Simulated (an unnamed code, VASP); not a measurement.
## Two plane-wave programs on Al12H

INCAR

```
PREC = Accurate ; ENCUT = 520
EDIFF = 1E-6 ; ISMEAR = 0
SIGMA = 0.1 ; LREAL = False
LASPH = True ; NELM = 100
ALGO = Normal ; ISIF = 2
LWAVE = False ; LCHARG = True
LDIPOL = True ; IDIPOL = 3
DIPOL = 0.5 0.5 0.310 ; GGA = PE
IVDW = 12 ; LELF = True
LVHAR = True ; LVACPOTAV = True
NBANDS = 30
```

File KPOINTS:

```
Automatic mesh
0
Gamma
  6 6 1
```

POSCAR

```
Al12H
1.0
    5.6314608525      0.0000000000      0.0000000000
   -2.8157304263      4.8769881587      0.0000000000
    0.0000000000      0.0000000000     21.5684292007
Al H
12 1
Direct
    0.3333333333      0.1666666667      0.1854562501
    0.3333333333      0.6666666667      0.1854562501
    0.8333333333      0.1666666667      0.1854562501
    0.8333333333      0.6666666667      0.1854562501
    0.1666666667      0.3333333333      0.2913950739
    0.1666666667      0.8333333333      0.2913950739
    0.6666666667      0.3333333333      0.2913950739
    0.6666666667      0.8333333333      0.2913950739
    0.0000000000      0.0000000000      0.3972671872
    0.0000000000      0.5000000000      0.3972671872
    0.5000000000      0.0000000000      0.3972671872
    0.5000000000      0.5000000000      0.3972671872
    0.0000000000      0.2500000000      0.5363593748
```

Input for the unnamed code:

```yaml
crystal:
  lattice:
    - [5.6314608525, 0.0, 0.0]
    - [-2.8157304263, 4.8769881587, 0.0]
    - [0.0, 0.0, 21.5684292007]
  atoms:
    - { symbol: Al, position: [0.3333333333, 0.1666666667, 0.1854562501] }
    - { symbol: Al, position: [0.3333333333, 0.6666666667, 0.1854562501] }
    - { symbol: Al, position: [0.8333333333, 0.1666666667, 0.1854562501] }
    - { symbol: Al, position: [0.8333333333, 0.6666666667, 0.1854562501] }
    - { symbol: Al, position: [0.1666666667, 0.3333333333, 0.2913950739] }
    - { symbol: Al, position: [0.1666666667, 0.8333333333, 0.2913950739] }
    - { symbol: Al, position: [0.6666666667, 0.3333333333, 0.2913950739] }
    - { symbol: Al, position: [0.6666666667, 0.8333333333, 0.2913950739] }
    - { symbol: Al, position: [0.0, 0.0, 0.3972671872] }
    - { symbol: Al, position: [0.0, 0.5, 0.3972671872] }
    - { symbol: Al, position: [0.5, 0.0, 0.3972671872] }
    - { symbol: Al, position: [0.5, 0.5, 0.3972671872] }
    - { symbol: H, position: [0.0, 0.25, 0.5363593748] }
basis:
  ecutwfc: 420
kpoints:
  mp_grid: { grid: [6, 6, 1] }
hamiltonian:
  xc: pbe
  pseudopotentials: { kind: paw, paw: { folder: soft_1 } }
  dispersion: d3bj
scf:
  occupations: { method: gaussian, width: 0.1 }
output:
  forces: true
  eigenvalues: true
efield:
  axis: 3
  dipole_correction: true
  ramp_width: 0.04
```

Alike in both runs: task single point; functional PBE; dispersion D3(BJ); k mesh 6 × 6 × 1; occupations gaussian, width 0.1 eV; no spin polarisation.

|  | VASP | unnamed code |
| --- | --- | --- |
| version | VASP 6.6.1 | unnamed code |
| potentials or method | VASP PAW PBE potentials, release 64 (Al, H) | scalar-relativistic, plane waves, PAW |
| plane-wave cutoff (eV) | 520 | 420 |
| valence electrons in the cell | 37 | 37 |

```tsv
	VASP	unnamed code	unnamed code less VASP
gap on the k mesh at the Fermi level (eV)	none	none	-
rms of the force components (eV/Å)	0.196	0.196	+0.0001
work function, face that differs most (eV)	3.95	3.95	-0.002
```

Atom by atom the forces differ by 0.000 eV/Å (rms over components). A gap of «none» marks a metal or a gap that the smearing closes.

Cost of the runs:

|  | unnamed code | VASP |
| --- | --- | --- |
| wall time | 21 s | not given |
| run on | 1 thread | 1 core |
| processor | Intel Xeon Platinum 8259CL (Skylake/Cascade Lake) | AMD EPYC 7R13 (Zen 3) |
| launch command | `dft run input.yaml --threads 1 --pin off --max-ram 3072MiB --backend cpu --events-out ev --progress --plain --runs-dir out` | `mpirun -np 1 vasp_std > vasp.out` |

Each time is that of a single run on a host shared with other jobs, which can slow it. A time includes anything else that the run computed. The unnamed code was a development build. These times show the scale of the cost.
